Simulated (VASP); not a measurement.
# NbAl6 (Pm-3m) in VASP: single point with PBE

Aim: the single point of NbAl6 with PBE.

Program: VASP 6.6.1. These are calculated values, not measurements. Logs are shortened: lines on timing, memory, paths and dates and some standing lists are left out, and cuts for length are marked.

**1. The cell of the first run**

Symmetry: Pm-3m, No. 221, cubic system. The conventional cell has a = 6.156 Å, b = 6.156 Å, c = 6.156 Å, α = 90.00°, β = 90.00°, γ = 90.00°. Al (site symmetry 4mm) has 5 Al at 2.43 to 2.63 Å within 3.2 Å.

The cell was generated, and may not be a known phase.

**2. Single point, PBE, collinear spin**

File INCAR:

```
SYSTEM = NbAl6
PREC = Accurate
ENCUT = 520
EDIFF = 1E-7
ISMEAR = 0
SIGMA = 0.1
LREAL = .False.
LASPH = .True.
NELM = 150
ALGO = Fast
ISIF = 2
LWAVE = .False.
LCHARG = .False.
ISPIN = 2
MAGMOM = 0 0 0 0 0 0 4.07
LORBIT = 11
LMAXMIX = 4
GGA = PE
NBANDS = 28
```

File KPOINTS:

```
Automatic mesh
0
Gamma
  6 6 6
  0 0 0
```

File POSCAR:

```
NbAl6
1.0
    6.1562253037      0.0000000000      0.0000000000
    0.0000000000      6.1562253037      0.0000000000
    0.0000000000      0.0000000000      6.1562253037
Al Nb
6 1
Direct
    0.1976338253      0.5000000000      0.5000000000
    0.5000000000      0.1976338253      0.5000000000
    0.8023661747      0.5000000000      0.5000000000
    0.5000000000      0.8023661747      0.5000000000
    0.5000000000      0.5000000000      0.1976338253
    0.5000000000      0.5000000000      0.8023661747
    0.0000000000      0.0000000000      0.0000000000
```

Potentials or basis: VASP PAW PBE potentials, release 64 (Al, Nb_sv).

Started as:

```bash
cat potpaw_PBE.64/Al/POTCAR potpaw_PBE.64/Nb_sv/POTCAR > POTCAR
mpirun -np 1 vasp_std > vasp.out
```

OUTCAR:

```text
SYSTEM = NbAl6
   PREC = Accurate
   ENCUT = 520
   EDIFF = 1E-7
   ISMEAR = 0
   LREAL = .False.
   LASPH = .True.
   NELM = 150
   ISIF = 2
   ISPIN = 2
   LORBIT = 11
   GGA = PE

 ion  position               nearest neighbor table
   1  0.198  0.500  0.500-   3 2.43   2 2.63   4 2.63   5 2.63   6 2.63
   2  0.500  0.198  0.500-   4 2.43   3 2.63   1 2.63   5 2.63   6 2.63
   3  0.802  0.500  0.500-   1 2.43   2 2.63   4 2.63   5 2.63   6 2.63
   4  0.500  0.802  0.500-   2 2.43   1 2.63   3 2.63   5 2.63   6 2.63
   5  0.500  0.500  0.198-   6 2.43   2 2.63   3 2.63   4 2.63   1 2.63
   6  0.500  0.500  0.802-   5 2.43   2 2.63   3 2.63   4 2.63   1 2.63
   7  0.000  0.000  0.000-

  LATTYP: Found a simple cubic cell.
 ALAT       =     6.1562253037

  Lattice vectors:

 A1 = (   6.1562253037,   0.0000000000,   0.0000000000)
 A2 = (   0.0000000000,   6.1562253037,   0.0000000000)
 A3 = (   0.0000000000,   0.0000000000,   6.1562253037)

Analysis of symmetry for initial positions (statically):
=====================================================================
 Subroutine PRICEL returns:
 Original cell was already a primitive cell.

 Routine SETGRP: Setting up the symmetry group for a
 simple cubic supercell.

 Subroutine GETGRP returns: Found 48 space group operations
 (whereof 48 operations were pure point group operations)
 out of a pool of 48 trial point group operations.

The static configuration has the point symmetry O_h .

Analysis of symmetry for dynamics (positions and initial velocities):
=====================================================================
 Subroutine PRICEL returns:
 Original cell was already a primitive cell.

 Routine SETGRP: Setting up the symmetry group for a
 simple cubic supercell.

 Subroutine GETGRP returns: Found 48 space group operations
 (whereof 48 operations were pure point group operations)
 out of a pool of 48 trial point group operations.

The dynamic configuration has the point symmetry O_h .

Analysis of structural, dynamic, and magnetic symmetry:
=====================================================================
 Subroutine PRICEL returns:
 Original cell was already a primitive cell.

 Routine SETGRP: Setting up the symmetry group for a
 simple cubic supercell.

 Subroutine GETGRP returns: Found 48 space group operations
[... 144 lines left out ...]
 maximum number of plane-waves:      6355
 NGX is ok and might be reduce to    48

 number of electron      30.9999996 magnetization       3.4982516

 Free energy of the ion-electron system (eV)
  ---------------------------------------------------
  ext. energy  EPLUGINS =         0.00000000
  ---------------------------------------------------
  free energy    TOTEN  =       -23.52914079 eV

  energy without entropy =      -23.48250362  energy(sigma->0) =      -23.50582221

 E-fermi :   2.1028     XC(G=0):  -7.5273

 val. band max:        2.1007267537   @ k =   0.5000   0.1667   0.1667
 cond. band min:       2.1194870916   @ k =   0.3333   0.1667   0.0000
 fundamental gap:      0.0187603379
 Fermi energy:         2.1028478774

 spin component 1

 k-point     1 :       0.0000    0.0000    0.0000
  band No.  band energies     occupation
      1     -53.4757      1.00000
      2     -29.6887      1.00000
      3     -29.6887      1.00000
      4     -29.6887      1.00000
      5      -6.3177      1.00000
      6      -1.6844      1.00000
[... 589 lines left out ...]
     26       6.3341      0.00000
     27       6.3345      0.00000
 Fermi energy:         2.1028478774

 spin component 2

 k-point     1 :       0.0000    0.0000    0.0000
  band No.  band energies     occupation
      1     -51.6557      1.00000
      2     -27.6029      1.00000
      3     -27.6029      1.00000
      4     -27.6029      1.00000
      5      -6.4162      1.00000
      6      -1.8326      1.00000
[... 589 lines left out ...]
     26       6.6646      0.00000
     27       6.8314      0.00000
 [bands above 27 left out]

------------------------ aborting loop because EDIFF is reached ----------------------------------------

  FORCE on cell =-STRESS in cart. coord.  units (eV):
  Direction    XX          YY          ZZ          XY          YZ          ZX
  --------------------------------------------------------------------------------------
  -------------------------------------------------------------------------------------
  Total       -0.0248469     -0.0248469     -0.0248469     -0.0000000     -0.0000000      0.0000000
  in kB       -0.1706237     -0.1706237     -0.1706237     -0.0000000     -0.0000000      0.0000000
  external PRESSURE =      -0.1706237 kB  Pullay stress =       0.0000000 kB

 VOLUME and BASIS-vectors are now :
 -----------------------------------------------------------------------------
  energy-cutoff  :      520.00
  volume of cell :      233.32
      direct lattice vectors                 reciprocal lattice vectors
     6.156225304  0.000000000  0.000000000     0.162437200  0.000000000  0.000000000
     0.000000000  6.156225304  0.000000000     0.000000000  0.162437200  0.000000000
     0.000000000  0.000000000  6.156225304     0.000000000  0.000000000  0.162437200

 POSITION                                       TOTAL-FORCE (eV/Angst)
 -----------------------------------------------------------------------------------
      1.21668      3.07811      3.07811         0.000750     -0.000000     -0.000000
      3.07811      1.21668      3.07811        -0.000000      0.000750      0.000000
      4.93955      3.07811      3.07811        -0.000750     -0.000000      0.000000
      3.07811      4.93955      3.07811        -0.000000     -0.000750     -0.000000
      3.07811      3.07811      1.21668        -0.000000     -0.000000      0.000750
      3.07811      3.07811      4.93955        -0.000000     -0.000000     -0.000750
      0.00000      0.00000      0.00000        -0.000000     -0.000000      0.000000
 -----------------------------------------------------------------------------------
    total drift:                                0.000000     -0.000000      0.000000

  FREE ENERGIE OF THE ION-ELECTRON SYSTEM (eV)
  ---------------------------------------------------
  free  energy   TOTEN  =       -23.5291407949 eV

  energy  without entropy=      -23.4825036183  energy(sigma->0) =      -23.50582221

 total charge

# of ion       s       p       d       tot
------------------------------------------
    1        0.450   0.376   0.000   0.826
    2        0.450   0.376   0.000   0.826
    3        0.450   0.376   0.000   0.826
    4        0.450   0.376   0.000   0.826
    5        0.450   0.376   0.000   0.826
    6        0.450   0.376   0.000   0.826
    7        2.092   5.865   2.667  10.624
--------------------------------------------------
tot          4.795   8.118   2.667  15.579

 magnetization (x)

# of ion       s       p       d       tot
------------------------------------------
    1        0.003  -0.026   0.000  -0.022
    2        0.003  -0.026   0.000  -0.022
    3        0.003  -0.026   0.000  -0.022
    4        0.003  -0.026   0.000  -0.022
    5        0.003  -0.026   0.000  -0.022
    6        0.003  -0.026   0.000  -0.022
    7        0.081   0.011   2.606   2.698
--------------------------------------------------
tot          0.101  -0.143   2.606   2.564
```

Run time: 7.2 min. Hardware: 1 thread of Intel Xeon Platinum 8488C (Sapphire Rapids), shared host; peak memory 0.51 GiB.

Results:

```
Free energy                                           : -23.5291 eV
Pressure                                              : 0.0 GPa
Net moment                                            : 3.50 μB per cell
Site moments                                          : Al -0.02; Nb +2.70 μB
Valence electrons inside the program's atomic spheres : Al 0.83; Nb 10.62
```
